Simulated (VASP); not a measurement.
# Si2W (I4/mmm) in VASP: further runs

Runs on Si2W. Level: PBE. Tasks: single point.

Everything below comes from runs of VASP 6.6.1. Logs are shortened: lines on timing, memory, paths and dates and some standing lists are left out, and cuts for length are marked.

### 1 The cell of the first run

It takes space group I4/mmm (No. 139, tetragonal). The conventional cell has a = 3.229 Å, b = 3.229 Å, c = 7.867 Å, α = 90.00°, β = 90.00°, γ = 90.00°. Within 3.4 Å of Si (site symmetry 4mm) lie 9 Si at 2.60 to 3.23 Å and 5 W at 2.63 Å. W (site symmetry 4/mmm) has 10 Si at 2.63 Å and 4 W at 3.23 Å within 3.5 Å.

### 2 Single point, PBE

File INCAR:

```
SYSTEM = Si2W
PREC = Accurate
ENCUT = 520
EDIFF = 1E-7
ISMEAR = 0
SIGMA = 0.1
LREAL = .False.
LASPH = .True.
NELM = 60
ALGO = Normal
ISIF = 2
LWAVE = .False.
LCHARG = .False.
GGA = PE
NBANDS = 18
```

File KPOINTS:

```
regular mesh
0
Gamma
  18 18 18
  0 0 0
```

File POSCAR:

```
Si2W
1.0
   -1.6145179887      1.6145179887      3.9336866588
    1.6145179887     -1.6145179887      3.9336866588
    1.6145179887      1.6145179887     -3.9336866588
Si W
2 1
Direct
    0.3345674078      0.3345674078      0.0000000000
    0.6654325922      0.6654325922      0.0000000000
    0.0000000000      0.0000000000      0.0000000000
```

Potentials or basis: VASP PAW PBE potentials, release 64 (Si, W_sv).

The run is started by

```console
$ cat potpaw_PBE.64/Si/POTCAR potpaw_PBE.64/W_sv/POTCAR > POTCAR
$ mpirun -np 1 vasp_std > vasp.out
```

OUTCAR:

```text
SYSTEM = Si2W
   PREC = Accurate
   ENCUT = 520
   EDIFF = 1E-7
   ISMEAR = 0
   LREAL = .False.
   LASPH = .True.
   NELM = 60
   ISIF = 2
   GGA = PE

 ion  position               nearest neighbor table
   1  0.335  0.335  0.000-   2 2.60   3 2.63   3 2.63   3 2.63   3 2.63   3 2.63   2 2.64   2 2.64
                             2 2.64   2 2.64
   2  0.665  0.665  0.000-   1 2.60   3 2.63   3 2.63   3 2.63   3 2.63   3 2.63   1 2.64   1 2.64
                             1 2.64   1 2.64
   3  0.000  0.000  0.000-   1 2.63   2 2.63   2 2.63   2 2.63   2 2.63   1 2.63   1 2.63   1 2.63
                             1 2.63   2 2.63

  LATTYP: Found a body centered tetragonal cell.
 ALAT       =     3.2290359774
 C/A-ratio  =     2.4364464728

  Lattice vectors:

 A1 = (  -1.6145179887,   1.6145179887,   3.9336866588)
 A2 = (   1.6145179887,  -1.6145179887,   3.9336866588)
 A3 = (   1.6145179887,   1.6145179887,  -3.9336866588)

Analysis of symmetry for initial positions (statically):
=====================================================================
 Subroutine PRICEL returns:
 Original cell was already a primitive cell.

 Routine SETGRP: Setting up the symmetry group for a
 body centered tetragonal supercell.

 Subroutine GETGRP returns: Found 16 space group operations
 (whereof 16 operations were pure point group operations)
 out of a pool of 16 trial point group operations.

The static configuration has the point symmetry D_4h.

Analysis of symmetry for dynamics (positions and initial velocities):
=====================================================================
 Subroutine PRICEL returns:
 Original cell was already a primitive cell.

 Routine SETGRP: Setting up the symmetry group for a
 body centered tetragonal supercell.

 Subroutine GETGRP returns: Found 16 space group operations
 (whereof 16 operations were pure point group operations)
 out of a pool of 16 trial point group operations.

The dynamic configuration has the point symmetry D_4h.

 Subroutine INISYM returns: Found 16 space group operations
 (whereof 16 operations are pure point group operations),
 and found     1 'primitive' translations

----------------------------------------------------------------------------------------

                                     Primitive cell

  volume of cell :      41.0153

  direct lattice vectors                    reciprocal lattice vectors
    -1.614517989  1.614517989  3.933686659     0.000000000  0.309689953  0.127107226
     1.614517989 -1.614517989  3.933686659     0.309689953  0.000000000  0.127107226
     1.614517989  1.614517989 -3.933686659     0.309689953  0.309689953  0.000000000

  length of vectors
     4.548321383  4.548321383  4.548321383     0.334759785  0.334759785  0.437967732

  position of ions in fractional coordinates (direct lattice)
     0.334567408  0.334567408  0.000000000
     0.665432592  0.665432592  0.000000000
     0.000000000  0.000000000  0.000000000

  ion indices of the primitive-cell ions
   primitive index   ion index
                 1           1
                 2           2
                 3           3

----------------------------------------------------------------------------------------

 KPOINTS: regular mesh

Automatic generation of k-mesh.
 Grid dimensions read from file:
 generate k-points for:   18   18   18

 Generating k-lattice:

  Cartesian coordinates                     Fractional coordinates (reciprocal lattice)
     0.000000000  0.017204997  0.007061513     0.055555556 -0.000000000  0.000000000
     0.017204997  0.000000000  0.007061513    -0.000000000  0.055555556  0.000000000
     0.017204997  0.017204997  0.000000000     0.000000000  0.000000000  0.055555556

  Length of vectors
     0.018597766  0.018597766  0.024331541

  Shift w.r.t. Gamma in fractional coordinates (k-lattice)
     0.000000000  0.000000000  0.000000000

 Subroutine IBZKPT returns following result:
 ===========================================

 Found    480 irreducible k-points:

 Following reciprocal coordinates:
            Coordinates               Weight
  0.000000  0.000000  0.000000      1.000000
  0.055556  0.000000  0.000000      8.000000
  0.111111  0.000000  0.000000      8.000000
  0.166667  0.000000  0.000000      8.000000
  0.222222  0.000000  0.000000      8.000000
  0.277778 -0.000000  0.000000      8.000000
[... 16 lines left out ...]
 -0.277778  0.055556 -0.000000     16.000000
 -0.222222  0.055556  0.000000     16.000000
 [... further k-points ...]
   k-points           NKPTS =    480   k-points in BZ     NKDIM =    480   number of bands    NBANDS=     18
   number of dos      NEDOS =    301   number of ions     NIONS =      3
   total plane-waves  NPLWV =  46656
   dimension x,y,z NGX =    36 NGY =   36 NGZ =   36
   dimension x,y,z NGXF=    72 NGYF=   72 NGZF=   72
   ions per type =               2   1
   NGX,Y,Z   is equivalent  to a cutoff of  13.16, 13.16, 13.16 a.u.
   NGXF,Y,Z  is equivalent  to a cutoff of  26.32, 26.32, 26.32 a.u.
 SYSTEM =  Si2W
   PREC   = accura    normal or accurate (medium, high low for compatibility)
   ISTART =      0    job   : 0-new  1-cont  2-samecut
   ICHARG =      2    charge: 1-file 2-atom 10-const
   ISPIN  =      1    spin polarized calculation?
   LNONCOLLINEAR =      F non collinear calculations
   LSORBIT =      F    spin-orbit coupling
   LASPH  =      T    aspherical Exc in radial PAW
   ENCUT  =  520.0 eV  38.22 Ry    6.18 a.u.   8.46  8.46  8.46*2*pi/ulx,y,z
   NELM   =     60;   NELMIN=  2; NELMDL= -5     # of ELM steps
   EDIFF  = 0.1E-06   stopping-criterion for ELM
   LREAL  =      F    real-space projection
   EDIFFG = 0.1E-05   stopping-criterion for IOM
   NSW    =      0    number of steps for IOM
   IBRION =     -1    ionic relax: 0-MD 1-quasi-New 2-CG
   NFREE  =      0    steps in history (QN), initial steepest desc. (CG)
   ISIF   =      2    stress and relaxation
   ISYM   =      2    0-nonsym 1-usesym 2-fastsym
   POTIM  = 0.5000    time-step for ionic-motion
   TEBEG  =    0.0;   TEEND  =   0.0 temperature during run
   PSTRESS=    0.0 pullay stress
   NELECT =      22.0000    total number of electrons
   NUPDOWN=      -1.0000    fix difference up-down
   EMIN   =  10.00;   EMAX   =-10.00  energy-range for DOS
   EFERMI =   0.00;   METHOD = LEGACY
   ISMEAR =     0;   SIGMA  =   0.10  broadening in eV -4-tet -1-fermi 0-gaus
   EFERMI_NEDOS =   21; number of points for ismear=-14 and -15
   IALGO  =     38    algorithm
   IMIX   =      4    mixing-type and parameters
     AMIX     =   0.40;   BMIX     =  1.00
     AMIX_MAG =   1.60;   BMIX_MAG =  1.00
  volume/ion in A,a.u.               =      13.67        92.26
  Fermi-wavevector in a.u.,A,eV,Ry     =   1.330150  2.513619 24.072767  1.769298
  Thomas-Fermi vector in A             =   2.459258
   LORBIT       =      0    0 simple, 1 ext, 2 COOP (PROOUT), +10 PAW based schemes
   GGA     = PE    functional components
   LHFCALC =     F    Hartree Fock is set to
   AEXX    =    0.0000 exact exchange contribution
   IVDW    =     0    specifies the selected vdW correction
   LEPSILON=     F    determine dielectric tensor
   LRPA    =     F    only Hartree local field effects (RPA)
 non-spin polarized calculation
 Gauss-broadening in eV      SIGMA  =   0.10
  energy-cutoff  :      520.00
  volume of cell :       41.02
 maximum number of plane-waves:      1134
 NGX is ok and might be reduce to    36

 number of electron      22.0000000 magnetization

 Free energy of the ion-electron system (eV)
  ---------------------------------------------------
  ext. energy  EPLUGINS =         0.00000000
  ---------------------------------------------------
  free energy    TOTEN  =       -24.81573156 eV

  energy without entropy =      -24.81482546  energy(sigma->0) =      -24.81527851

 E-fermi :  11.7580     XC(G=0): -12.4608

 val. band max:       11.7380543898   @ k =  -0.3889   0.5000   0.3333
 cond. band min:      11.7953235698   @ k =  -0.3889  -0.4444   0.3889
 fundamental gap:      0.0572691800
 Fermi energy:        11.7579674885

 k-point     1 :       0.0000    0.0000    0.0000
  band No.  band energies     occupation
      1     -62.1275      2.00000
      2     -26.3743      2.00000
      3     -26.3609      2.00000
      4     -26.3609      2.00000
      5      -2.2033      2.00000
      6       4.9981      2.00000
[... 10 lines left out ...]
     17      17.3544      0.00000
     18      17.3544      0.00000

 k-point     2 :       0.0556    0.0000    0.0000
  band No.  band energies     occupation
      1     -62.1272      2.00000
      2     -26.3739      2.00000
      3     -26.3672      2.00000
      4     -26.3603      2.00000
      5      -2.1450      2.00000
      6       5.0013      2.00000
[... 10 lines left out ...]
     17      17.3584      0.00000
     18      17.5811      0.00000

 k-point     3 :       0.1111    0.0000    0.0000
  band No.  band energies     occupation
      1     -62.1267      2.00000
      2     -26.3852      2.00000
      3     -26.3725      2.00000
      4     -26.3587      2.00000
      5      -1.9714      2.00000
      6       5.0013      2.00000
[... 10 lines left out ...]
     17      17.4134      0.00000
     18      18.1363      0.00000

 k-point     4 :       0.1667    0.0000    0.0000
  band No.  band energies     occupation
      1     -62.1257      2.00000
      2     -26.4127      2.00000
      3     -26.3704      2.00000
      4     -26.3562      2.00000
      5      -1.6862      2.00000
      6       4.9640      2.00000
[... 10 lines left out ...]
     17      17.6921      0.00000
     18      18.9049      0.00000

 k-point     5 :       0.2222    0.0000    0.0000
  band No.  band energies     occupation
      1     -62.1246      2.00000
      2     -26.4463      2.00000
      3     -26.3679      2.00000
      4     -26.3531      2.00000
      5      -1.2956      2.00000
      6       4.8193      2.00000
[... 10 lines left out ...]
     17      18.2941      0.00000
     18      19.8316      0.00000

 k-point     6 :       0.2778   -0.0000    0.0000
  band No.  band energies     occupation
      1     -62.1234      2.00000
      2     -26.4818      2.00000
      3     -26.3652      2.00000
      4     -26.3498      2.00000
      5      -0.8078      2.00000
      6       4.4880      2.00000
[... 10 lines left out ...]
     17      18.8457      0.00000
     18      20.4821      0.00000

 k-point     7 :       0.3333   -0.0000    0.0000
  band No.  band energies     occupation
      1     -62.1222      2.00000
      2     -26.5149      2.00000
      3     -26.3626      2.00000
      4     -26.3467      2.00000
      5      -0.2335      2.00000
      6       3.9695      2.00000
[... 10 lines left out ...]
     17      18.8439      0.00000
     18      20.4215      0.00000

 k-point     8 :       0.3889    0.0000    0.0000
  band No.  band energies     occupation
      1     -62.1213      2.00000
      2     -26.5418      2.00000
      3     -26.3605      2.00000
      4     -26.3442      2.00000
      5       0.4137      2.00000
      6       3.3249      2.00000
[... 10 lines left out ...]
     17      18.5956      0.00000
     18      19.3998      0.00000
[... 229 lines left out ...]
     17      18.5467      0.00000
     18      18.6821      0.00000

 k-point    20 :      -0.4444    0.0556   -0.0000
  band No.  band energies     occupation
      1     -62.1205      2.00000
      2     -26.5584      2.00000
      3     -26.3583      2.00000
      4     -26.3485      2.00000
      5       1.0622      2.00000
      6       2.7255      2.00000
[... 10 lines left out ...]
     17      18.6503      0.00000
     18      19.1890      0.00000

 k-point    21 :      -0.3889    0.0556   -0.0000
  band No.  band energies     occupation
      1     -62.1211      2.00000
      2     -26.5409      2.00000
      3     -26.3595      2.00000
      4     -26.3502      2.00000
      5       0.3649      2.00000
      6       3.4436      2.00000
[... 10 lines left out ...]
     17      18.8093      0.00000
     18      20.0838      0.00000

 k-point    22 :      -0.3333    0.0556   -0.0000
  band No.  band energies     occupation
      1     -62.1220      2.00000
      2     -26.5141      2.00000
      3     -26.3614      2.00000
      4     -26.3527      2.00000
      5      -0.2727      2.00000
      6       4.1170      2.00000
[... 10 lines left out ...]
     17      18.9668      0.00000
     18      19.8989      0.00000

 k-point    23 :      -0.2778    0.0556   -0.0000
  band No.  band energies     occupation
      1     -62.1232      2.00000
      2     -26.4810      2.00000
      3     -26.3639      2.00000
      4     -26.3558      2.00000
      5      -0.8340      2.00000
      6       4.7014      2.00000
[... 10 lines left out ...]
     17      18.6496      0.00000
     18      19.7633      0.00000

 k-point    24 :      -0.2222    0.0556    0.0000
  band No.  band energies     occupation
      1     -62.1244      2.00000
      2     -26.4456      2.00000
      3     -26.3667      2.00000
      4     -26.3592      2.00000
      5      -1.3067      2.00000
      6       5.0923      2.00000
[... 10 lines left out ...]
     17      17.9600      0.00000
     18      19.8894      0.00000

 [... further k-points ...]

------------------------ aborting loop because EDIFF is reached ----------------------------------------

  FORCE on cell =-STRESS in cart. coord.  units (eV):
  Direction    XX          YY          ZZ          XY          YZ          ZX
  --------------------------------------------------------------------------------------
  -------------------------------------------------------------------------------------
  Total        0.0303900      0.0303900      0.0092182      0.0000000      0.0000000      0.0000000
  in kB        1.1871239      1.1871239      0.3600902      0.0000000      0.0000000      0.0000000
  external PRESSURE =       0.9114460 kB  Pullay stress =       0.0000000 kB

 VOLUME and BASIS-vectors are now :
 -----------------------------------------------------------------------------
  energy-cutoff  :      520.00
  volume of cell :       41.02
      direct lattice vectors                 reciprocal lattice vectors
    -1.614517989  1.614517989  3.933686659     0.000000000  0.309689953  0.127107226
     1.614517989 -1.614517989  3.933686659     0.309689953  0.000000000  0.127107226
     1.614517989  1.614517989 -3.933686659     0.309689953  0.309689953  0.000000000

 POSITION                                       TOTAL-FORCE (eV/Angst)
 -----------------------------------------------------------------------------------
      0.00000      0.00000      2.63217        -0.000000     -0.000000     -0.002665
      0.00000      0.00000      5.23521         0.000000      0.000000      0.002665
      0.00000      0.00000      0.00000        -0.000000     -0.000000     -0.000000
 -----------------------------------------------------------------------------------
    total drift:                               -0.000000      0.000000      0.000000

  FREE ENERGIE OF THE ION-ELECTRON SYSTEM (eV)
  ---------------------------------------------------
  free  energy   TOTEN  =       -24.8157315644 eV

  energy  without entropy=      -24.8148254577  energy(sigma->0) =      -24.81527851
```

Run time: 11 min. Hardware: 1 thread of Intel Xeon 8259CL, shared host; peak memory 0.47 GiB.

What came out:

```
Free energy            : -24.8157 eV
Pressure               : 0.1 GPa
Band gap on the k mesh : zero (bands 11 and 12 overlap by 1.25 eV)
```

Forces in eV/Å, atoms in the order of the input:
```
Si   0.000  0.000 -0.003
Si   0.000  0.000  0.003
W    0.000  0.000  0.000
```

Caveat: spin-orbit coupling is left out, which moves the levels of the heavy elements.

(Continued in part 2 of 2.)

The gap in the log of VASP goes by the Fermi energy; the results here count the filled bands.